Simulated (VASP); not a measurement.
A run of VASP 6.6.1 is set up as follows.

Contents of POSCAR:

```
SnSe2
1.0
    3.8286320522      0.0000000000      0.0000000000
   -1.9143160261      3.3156926190      0.0000000000
    0.0000000000      0.0000000000      6.8445572381
Sn Se
1 2
Direct
    0.0000000000      0.0000000000      0.0000000000
    0.3333333333      0.6666666667      0.2280242044
    0.6666666667      0.3333333333      0.7719757956
```

INCAR.step1

```
PREC = Accurate
ENCUT = 520
EDIFF = 1E-5
ISMEAR = 0
SIGMA = 0.02
LREAL = F
LASPH = T
NELM = 80
ALGO = Normal
ISIF = 2
LWAVE = T
LCHARG = F
GGA = PE
NBANDS = 20
KPAR = 4
```

Contents of INCAR.step2:

```
PREC = Accurate
ENCUT = 520
EDIFF = 1E-6
ISMEAR = 0
SIGMA = 0.02
LREAL = F
LASPH = T
NELM = 80
ALGO = Normal
ISIF = 2
LWAVE = F
LCHARG = F
GGA = PE
LHFCALC = T
HFSCREEN = 0.2079
PRECFOCK = Normal
ISTART = 1
NBANDS = 20
KPAR = 4
```

File KPOINTS:

```
Automatic mesh
0
Gamma
  6 6 4
```

Potentials or basis: VASP PAW PBE potentials, release 64 (Sn_d, Se).

Command:

```sh
$ cat potpaw_PBE.64/Sn_d/POTCAR potpaw_PBE.64/Se/POTCAR > POTCAR
$ cp INCAR.step1 INCAR
$ mpirun -np 4 vasp_std > vasp.out
$ cp INCAR.step2 INCAR
$ mpirun -np 4 vasp_std > vasp.out
```

Problem. What does it give for the band gap on the k mesh?

Solution. 1.46 eV (least direct gap 1.89 eV).

Problem. Predict the pressure.

Solution. -0.1 GPa.

Forces on the atoms (eV/Å):
```
Sn   0.000  0.000  0.000
Se   0.000  0.000 -0.019
Se   0.000  0.000  0.019
```

Caveat: the PAW data sets were made with another functional, which shifts forces and pressure a little; spin-orbit coupling is left out, which moves the levels of the heavy elements; this functional lacks dispersion, which binds layers or chains, so the pressure and a relaxed spacing across them are unreliable. A k mesh can miss the band edges.

Time and hardware: the HSE06 single point behind this (3 atoms in its input) needed 17 min on 4 MPI ranks of Intel Xeon 6975P-C (Granite Rapids). The host was shared with other jobs, which can slow a run.
